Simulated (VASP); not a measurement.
# NdS5 (F-43m) in VASP: relaxation of cell and atoms with PBE

Aim: the relaxation of cell and atoms of NdS5 with PBE.

Everything below comes from runs of VASP 6.6.1. Logs are shortened: lines on timing, memory, paths and dates and some standing lists are left out, and cuts for length are marked.

## Step 1: The cell of the first run

The structure is cubic, space group F-43m (No. 216). Conventional cell: a = 7.617 Å, b = 7.617 Å, c = 7.617 Å, α = 90.00°, β = 90.00°, γ = 90.00°. Within 4.2 Å of Nd (site symmetry -43m) lie 16 S at 3.16 to 3.30 Å. S (site symmetry -43m) has 12 S at 3.15 Å and 4 Nd at 3.30 Å within 4.2 Å. S (site symmetry 3m) has 9 S at 2.66 to 3.15 Å and 3 Nd at 3.16 Å within 3.5 Å.

The cell was built from a structure type or drawn by symmetry, and may not be a known phase.

## Step 2: Relaxation of cell and atoms, PBE

Input file INCAR:

```
PREC     = Accurate       # precision mode
ENCUT    = 600            # plane-wave cutoff, eV
EDIFF    = 1E-6           # SCF threshold, eV
ISMEAR   = 0              # smearing method
SIGMA    = 0.1            # smearing width, eV
LREAL    = False          # projectors in reciprocal space
LASPH    = True           # aspherical terms in the spheres
NELM     = 60             # most SCF steps
ALGO     = Normal         # electronic algorithm
ISIF     = 3              # what is computed and relaxed
LWAVE    = False          # write WAVECAR
LCHARG   = False          # write CHGCAR
GGA      = PE             # functional
IBRION   = 2              # ionic algorithm
NSW      = 100            # ionic steps
EDIFFG   = -0.01          # ionic threshold
```

Input file KPOINTS:

```
regular mesh
0
Gamma
  8 8 8
```

Input file POSCAR:

```
NdS5
1.0
    0.0000000000      3.8082524325      3.8082524325
    3.8082524325      0.0000000000      3.8082524325
    3.8082524325      3.8082524325      0.0000000000
Nd S
1 5
Direct
    0.0000000000      0.0000000000      0.0000000000
    0.7500000000      0.7500000000      0.7500000000
    0.8704496282      0.3765167906      0.3765167906
    0.3765167906      0.3765167906      0.3765167906
    0.3765167906      0.8704496282      0.3765167906
    0.3765167906      0.3765167906      0.8704496282
```

Potentials or basis: VASP PAW PBE potentials, release 64 (Nd, S).

Run with:

```sh
> cat potpaw_PBE.64/Nd/POTCAR potpaw_PBE.64/S/POTCAR > POTCAR
> mpirun -np 1 vasp_std > vasp.out
```

OUTCAR:

```text
PREC = Accurate
   ENCUT = 600
   EDIFF = 1E-6
   ISMEAR = 0
   LREAL = False
   LASPH = True
   NELM = 60
   ISIF = 3
   GGA = PE
   IBRION = 2
   NSW = 100
   EDIFFG = -0.01

 ion  position               nearest neighbor table
   1  0.000  0.000  0.000-   3 3.16   5 3.16   6 3.16   6 3.16   4 3.16   5 3.16   3 3.16   4 3.16
                             6 3.16   4 3.16   5 3.16   3 3.16
   2  0.750  0.750  0.750-
   3  0.870  0.377  0.377-   4 2.66   5 2.66   6 2.66   4 2.73   6 2.73   5 2.73   1 3.16   1 3.16
                             1 3.16
   4  0.377  0.377  0.377-   3 2.66   5 2.66   6 2.66   6 2.73   5 2.73   3 2.73   1 3.16   1 3.16
                             1 3.16
   5  0.377  0.870  0.377-   3 2.66   4 2.66   6 2.66   6 2.73   4 2.73   3 2.73   1 3.16   1 3.16
                             1 3.16
   6  0.377  0.377  0.870-   3 2.66   4 2.66   5 2.66   4 2.73   5 2.73   3 2.73   1 3.16   1 3.16
                             1 3.16

  LATTYP: Found a face centered cubic cell.
 ALAT       =     7.6165048650

  Lattice vectors:

 A1 = (   0.0000000000,   3.8082524325,   3.8082524325)
 A2 = (   3.8082524325,   0.0000000000,   3.8082524325)
 A3 = (   3.8082524325,   3.8082524325,   0.0000000000)

Analysis of symmetry for initial positions (statically):
=====================================================================
 Subroutine PRICEL returns:
 Original cell was already a primitive cell.

 Routine SETGRP: Setting up the symmetry group for a
 face centered cubic supercell.

 Subroutine GETGRP returns: Found 24 space group operations
 (whereof 24 operations were pure point group operations)
 out of a pool of 48 trial point group operations.

The static configuration has the point symmetry T_d .

Analysis of symmetry for dynamics (positions and initial velocities):
=====================================================================
 Subroutine PRICEL returns:
 Original cell was already a primitive cell.

 Routine SETGRP: Setting up the symmetry group for a
 face centered cubic supercell.

 Subroutine GETGRP returns: Found 24 space group operations
 (whereof 24 operations were pure point group operations)
 out of a pool of 48 trial point group operations.

The dynamic configuration has the point symmetry T_d .

 Subroutine INISYM returns: Found 24 space group operations
 (whereof 24 operations are pure point group operations),
 and found     1 'primitive' translations

----------------------------------------------------------------------------------------

                                     Primitive cell

  volume of cell :     110.4605

  direct lattice vectors                    reciprocal lattice vectors
     0.000000000  3.808252432  3.808252432    -0.131293818  0.131293818  0.131293818
     3.808252432  0.000000000  3.808252432     0.131293818 -0.131293818  0.131293818
     3.808252432  3.808252432  0.000000000     0.131293818  0.131293818 -0.131293818

  length of vectors
     5.385682239  5.385682239  5.385682239     0.227407563  0.227407563  0.227407563

  position of ions in fractional coordinates (direct lattice)
     0.000000000  0.000000000  0.000000000
     0.750000000  0.750000000  0.750000000
     0.870449628  0.376516791  0.376516791
     0.376516791  0.376516791  0.376516791
     0.376516791  0.870449628  0.376516791
     0.376516791  0.376516791  0.870449628

  ion indices of the primitive-cell ions
   primitive index   ion index
                 1           1
                 2           2
                 3           3
                 4           4
                 5           5
                 6           6

----------------------------------------------------------------------------------------

 KPOINTS: regular mesh

Automatic generation of k-mesh.
 Grid dimensions read from file:
 generate k-points for:    8    8    8

 Generating k-lattice:

  Cartesian coordinates                     Fractional coordinates (reciprocal lattice)
    -0.016411727  0.016411727  0.016411727     0.125000000  0.000000000  0.000000000
     0.016411727 -0.016411727  0.016411727     0.000000000  0.125000000  0.000000000
     0.016411727  0.016411727 -0.016411727     0.000000000  0.000000000  0.125000000

  Length of vectors
     0.028425945  0.028425945  0.028425945

  Shift w.r.t. Gamma in fractional coordinates (k-lattice)
     0.000000000  0.000000000  0.000000000

 Subroutine IBZKPT returns following result:
 ===========================================

 Found     29 irreducible k-points:

 Following reciprocal coordinates:
            Coordinates               Weight
  0.000000  0.000000  0.000000      1.000000
  0.125000  0.000000  0.000000      8.000000
  0.250000  0.000000  0.000000      8.000000
  0.375000  0.000000  0.000000      8.000000
  0.500000  0.000000  0.000000      4.000000
  0.125000  0.125000  0.000000      6.000000
[... 16 lines left out ...]
  0.500000  0.250000  0.125000     48.000000
 -0.375000  0.250000  0.125000     24.000000
 [... further k-points ...]
   k-points           NKPTS =     29   k-points in BZ     NKDIM =     29   number of bands    NBANDS=     26
   number of dos      NEDOS =    301   number of ions     NIONS =      6
   total plane-waves  NPLWV = 110592
   dimension x,y,z NGX =    48 NGY =   48 NGZ =   48
   dimension x,y,z NGXF=    96 NGYF=   96 NGZF=   96
   ions per type =               1   5
   NGX,Y,Z   is equivalent  to a cutoff of  14.82, 14.82, 14.82 a.u.
   NGXF,Y,Z  is equivalent  to a cutoff of  29.63, 29.63, 29.63 a.u.
 SYSTEM =  unknown system
   PREC   = accura    normal or accurate (medium, high low for compatibility)
   ISTART =      0    job   : 0-new  1-cont  2-samecut
   ICHARG =      2    charge: 1-file 2-atom 10-const
   ISPIN  =      1    spin polarized calculation?
   LNONCOLLINEAR =      F non collinear calculations
   LSORBIT =      F    spin-orbit coupling
   LASPH  =      T    aspherical Exc in radial PAW
   ENCUT  =  600.0 eV  44.10 Ry    6.64 a.u.  10.76 10.76 10.76*2*pi/ulx,y,z
   NELM   =     60;   NELMIN=  2; NELMDL= -5     # of ELM steps
   EDIFF  = 0.1E-05   stopping-criterion for ELM
   LREAL  =      F    real-space projection
   EDIFFG = -.1E-01   stopping-criterion for IOM
   NSW    =    100    number of steps for IOM
   IBRION =      2    ionic relax: 0-MD 1-quasi-New 2-CG
   NFREE  =      1    steps in history (QN), initial steepest desc. (CG)
   ISIF   =      3    stress and relaxation
   ISYM   =      2    0-nonsym 1-usesym 2-fastsym
   POTIM  = 0.5000    time-step for ionic-motion
   TEBEG  =    0.0;   TEEND  =   0.0 temperature during run
   PSTRESS=    0.0 pullay stress
   NELECT =      44.0000    total number of electrons
   NUPDOWN=      -1.0000    fix difference up-down
   EMIN   =  10.00;   EMAX   =-10.00  energy-range for DOS
   EFERMI =   0.00;   METHOD = LEGACY
   ISMEAR =     0;   SIGMA  =   0.10  broadening in eV -4-tet -1-fermi 0-gaus
   EFERMI_NEDOS =   21; number of points for ismear=-14 and -15
   IALGO  =     38    algorithm
   IMIX   =      4    mixing-type and parameters
     AMIX     =   0.40;   BMIX     =  1.00
     AMIX_MAG =   1.60;   BMIX_MAG =  1.00
  volume/ion in A,a.u.               =      18.41       124.24
  Fermi-wavevector in a.u.,A,eV,Ry     =   1.204546  2.276262 19.741110  1.450931
  Thomas-Fermi vector in A             =   2.340268
   LORBIT       =      0    0 simple, 1 ext, 2 COOP (PROOUT), +10 PAW based schemes
   GGA     = PE    functional components
   LHFCALC =     F    Hartree Fock is set to
   AEXX    =    0.0000 exact exchange contribution
   IVDW    =     0    specifies the selected vdW correction
   LEPSILON=     F    determine dielectric tensor
   LRPA    =     F    only Hartree local field effects (RPA)
 conjugate gradient relaxation of ions
 non-spin polarized calculation
 Gauss-broadening in eV      SIGMA  =   0.10
  energy-cutoff  :      600.00
  volume of cell :      110.46
 maximum number of plane-waves:      3708
 NGX is ok and might be reduce to    48
   NGX = 21   NGY = 21   NGZ = 21

--------------------------------------- Ionic step        1  -------------------------------------------

 number of electron      43.9999998 magnetization

 Free energy of the ion-electron system (eV)
  ---------------------------------------------------
  ext. energy  EPLUGINS =         0.00000000
  ---------------------------------------------------
  free energy    TOTEN  =       -26.10718709 eV

  energy without entropy =      -26.02877126  energy(sigma->0) =      -26.06797917

------------------------ aborting loop because EDIFF is reached ----------------------------------------

  FORCE on cell =-STRESS in cart. coord.  units (eV):
  Direction    XX          YY          ZZ          XY          YZ          ZX
  --------------------------------------------------------------------------------------
  -------------------------------------------------------------------------------------
  Total       -2.9269266     -2.9269266     -2.9269266     -0.0000000      0.0000000      0.0000000
  in kB      -42.4536696    -42.4536696    -42.4536696     -0.0000000      0.0000000      0.0000000
  external PRESSURE =     -42.4536696 kB  Pullay stress =       0.0000000 kB
[... 101 lines left out ...]
  FREE ENERGIE OF THE ION-ELECTRON SYSTEM (eV)
  ---------------------------------------------------
  free  energy   TOTEN  =       -26.2159589080 eV

  energy  without entropy=      -26.1464159944  energy(sigma->0) =      -26.18118745

[... ionic steps 4 to 7 ...]

--------------------------------------- Ionic step        8  -------------------------------------------

 number of electron      44.0000002 magnetization

------------------------ aborting loop because EDIFF is reached ----------------------------------------

  FORCE on cell =-STRESS in cart. coord.  units (eV):
  Direction    XX          YY          ZZ          XY          YZ          ZX
  --------------------------------------------------------------------------------------
  -------------------------------------------------------------------------------------
  Total       -0.0807563     -0.0807563     -0.0807563      0.0000000      0.0000000      0.0000000
  in kB       -1.2445361     -1.2445361     -1.2445361      0.0000000      0.0000000      0.0000000
  external PRESSURE =      -1.2445361 kB  Pullay stress =       0.0000000 kB
[... 65 lines left out ...]
  energy  without entropy=      -26.1536236979  energy(sigma->0) =      -26.18806147

--------------------------------------- Ionic step       10  -------------------------------------------

 number of electron      44.0000002 magnetization

 Free energy of the ion-electron system (eV)
  ---------------------------------------------------
  ext. energy  EPLUGINS =         0.00000000
  ---------------------------------------------------
  free energy    TOTEN  =       -26.22249014 eV

  energy without entropy =      -26.15365658  energy(sigma->0) =      -26.18807336

 E-fermi :   7.4267     XC(G=0): -11.1821

 val. band max:        7.3818966437   @ k =   0.5000   0.0000   0.0000
 cond. band min:       7.4438721170   @ k =  -0.2500   0.5000   0.2500
 fundamental gap:      0.0619754733
 Fermi energy:         7.4266726448

 k-point     1 :       0.0000    0.0000    0.0000
  band No.  band energies     occupation
      1     -29.4406      2.00000
      2     -10.7109      2.00000
      3     -10.7109      2.00000
      4     -10.7109      2.00000
      5      -9.1007      2.00000
      6      -4.4163      2.00000
[... 685 lines left out ...]
     25       7.6149      0.00777
     26       7.6766      0.00041

 [... further k-points ...]
[... 5 lines left out ...]
  --------------------------------------------------------------------------------------
  -------------------------------------------------------------------------------------
  Total        0.0521433      0.0521433      0.0521433      0.0000000      0.0000000     -0.0000000
  in kB        0.8050692      0.8050692      0.8050692      0.0000000      0.0000000     -0.0000000
  external PRESSURE =       0.8050692 kB  Pullay stress =       0.0000000 kB
[... 21 lines left out ...]
  FREE ENERGIE OF THE ION-ELECTRON SYSTEM (eV)
  ---------------------------------------------------
  free  energy   TOTEN  =       -26.2224901385 eV

  energy  without entropy=      -26.1536565770  energy(sigma->0) =      -26.18807336

 reached required accuracy - stopping structural energy minimisation
```

It took 14 min on 1 thread of Intel Xeon 6975P-C (Granite Rapids), shared host; peak memory 0.43 GiB.

Results:

```
Free energy                           : -26.2225 eV
Relaxed volume                        : 17.30 Å³/atom
Relaxed cell                          : a = 5.275 Å, b = 5.275 Å, c = 5.275 Å, α = 60.00°, β = 60.00°, γ = 60.00°
Space group after relaxing (to 0.1 Å) : F-43m (No. 216)
Energy gained by relaxing             : 19.2 meV/atom
Ionic steps                           : 10
Pressure after relaxing               : 0.1 GPa
Largest force after relaxing          : 0.006 eV/Å
Band gap on the k mesh                : zero (bands 22 and 23 overlap by 0.16 eV)
```

Forces on the atoms (eV/Å):
```
Nd   0.000  0.000  0.000
S    0.000  0.000  0.000
S    0.004 -0.004 -0.004
S    0.004  0.004  0.004
S   -0.004  0.004 -0.004
S   -0.004 -0.004  0.004
```

Step by step:
| step | energy change (eV) | largest force (eV/Å) | pressure (GPa) | volume (Å³) |
| --- | --- | --- | --- | --- |
| 1 | 0.0000 | 0.3083 | -4.25 | 110.46 |
| 2 | -0.1076 | 0.1862 | 0.79 | 102.84 |
| 3 | -0.1088 | 0.2000 | 0.27 | 103.48 |
| 4 | -0.1144 | 0.0684 | 0.18 | 103.62 |
| 5 | -0.1153 | 0.0053 | 0.12 | 103.69 |
| 6 | -0.1153 | 0.0002 | 0.14 | 103.70 |
| 7 | -0.1153 | 0.0059 | 0.14 | 103.71 |
| 8 | -0.1153 | 0.0033 | -0.12 | 103.96 |
| 9 | -0.1153 | 0.0053 | -0.14 | 103.83 |
| 10 | -0.1153 | 0.0064 | 0.08 | 103.77 |

Final structure:
```
Nd S
1.0
     0.00000    3.72977    3.72977
     3.72977    0.00000    3.72977
     3.72977    3.72977    0.00000
Nd S
1 5
Direct
  0.00000 0.00000 0.00000
  0.75000 0.75000 0.75000
  0.87728 0.37424 0.37424
  0.37424 0.37424 0.37424
  0.37424 0.87728 0.37424
  0.37424 0.37424 0.87728
```

Levels at points of the mesh, in eV from the Fermi level:
| k point | band 20 | band 21 | band 22 | band 23 | band 24 | band 25 |
| --- | --- | --- | --- | --- | --- | --- |
| (0.00, 0.00, 0.00) | -0.11 | -0.11 | 0.18 | 0.18 | 0.18 | 0.20 |
| (0.50, 0.00, 0.00) | -0.28 | -0.28 | -0.04 | 0.11 | 0.11 | 0.15 |
| (0.50, 0.50, 0.00) | -1.08 | -0.70 | -0.70 | 0.07 | 0.07 | 0.13 |

Caveat: spin-orbit coupling is left out, which moves the levels of the heavy elements; the run has no spin polarisation; semilocal functionals describe open f shells poorly, which spoils levels, moments and volumes. With open d or f shells a metallic result of PBE can be an artefact of self-interaction; +U or a hybrid may open a gap.
